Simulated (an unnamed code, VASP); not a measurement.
# One calculation of SnSb2, two programs

POSCAR

```
SnSb2
1.0
    2.0044634569      1.1572775164      6.0539924073
   -2.0044634569      1.1572775164      6.0539924073
    0.0000000000     -2.3145550328      6.0539924073
Sn Sb
1 2
Direct
    0.0000000000      0.0000000000      0.0000000000
    0.7500000000      0.7500000000      0.7500000000
    0.2500000000      0.2500000000      0.2500000000
```

INCAR.step1

```
ALGO = Normal
EDIFF = 1E-4
ENCUT = 520
GGA = PE
ISMEAR = 0
LASPH = T
LCHARG = F
LREAL = F
LWAVE = T
NBANDS = 19
NELM = 80
PREC = Accurate
SIGMA = 0.1
```

File INCAR.step2:

```
ALGO = Normal
EDIFF = 1E-6
ENCUT = 520
ISIF = 2
ISMEAR = 0
ISTART = 1
LASPH = T
LCHARG = T
LELF = T
LMIXTAU = T
LREAL = F
LVHAR = T
LWAVE = F
METAGGA = R2SCAN
NBANDS = 19
NELM = 80
PREC = Accurate
SIGMA = 0.1
```

Contents of KPOINTS:

```
k-points
0
Gamma
  6 6 6
```

Input for the unnamed code:

```yaml
crystal:
  lattice:
    - [2.0044634569, 1.1572775164, 6.0539924073]
    - [-2.0044634569, 1.1572775164, 6.0539924073]
    - [0.0, -2.3145550328, 6.0539924073]
  atoms:
    - { symbol: Sn, position: [0.0, 0.0, 0.0] }
    - { symbol: Sb, position: [0.75, 0.75, 0.75] }
    - { symbol: Sb, position: [0.25, 0.25, 0.25] }
basis:
  ecutwfc: 500
kpoints:
  mp_grid: { grid: [6, 6, 6] }
hamiltonian:
  xc: r2scan
scf:
  occupations: { method: gaussian, width: 0.1 }
  lower_state_search: "off"
output:
  forces: true
  stress: true
  eigenvalues: true
```

Alike in both runs: task single point; functional r2SCAN; k mesh 6 × 6 × 6; occupations gaussian, width 0.1 eV; no spin polarisation.

```csv
,VASP,unnamed code
version,VASP 6.6.1,unnamed code
potentials or method,"VASP PAW PBE potentials, release 64 (Sn_d, Sb)","scalar-relativistic, plane waves, PAW"
plane-wave cutoff (eV),520,500
valence electrons in the cell,24,44
```

The unnamed code gave:

| Property | Result |
| --- | --- |
| gap on the k mesh at the Fermi level (eV) | none |
| pressure (GPa) | 12.4 |
| traceless stress, the component that is largest in VASP (GPa) | -0.39 |
| rms of the force components (eV/Å) | 1.354 |

Problem. Estimate VASP's values.

Solution. gap on the k mesh at the Fermi level (eV): none; pressure (GPa): 12.6; traceless stress, the component that is largest in VASP (GPa): -0.40; rms of the force components (eV/Å): 1.375.

VASP's potentials were made for PBE, not for r2SCAN. Atom by atom the forces differ by 0.022 eV/Å (rms over components). A gap of «none» marks a metal or a gap that the smearing closes. With one functional, cell and mesh, what is left measures potentials, basis and numerics. VASP's potentials hold 24 valence electrons a cell and the unnamed code's 44, so a difference there can come from the potentials and not from the codes.

Spin-orbit coupling is off throughout.

Time and hardware:

|  | unnamed code | VASP |
| --- | --- | --- |
| wall time | 15 s | not given |
| run on | 1 thread | 1 core |
| processor | Arm Neoverse V1 | Intel Xeon Platinum 8488C (Sapphire Rapids) |
| launch command | `dft run input.yaml --threads 1 --pin off --max-ram 2560MiB --backend cpu --events-out ev --progress --plain --runs-dir out` | `mpirun -np 1 vasp_std > vasp.out` |

Each time is that of a single run on a host shared with other jobs, which can slow it. A run may also have computed things that aren't shown. The unnamed code was a development build.
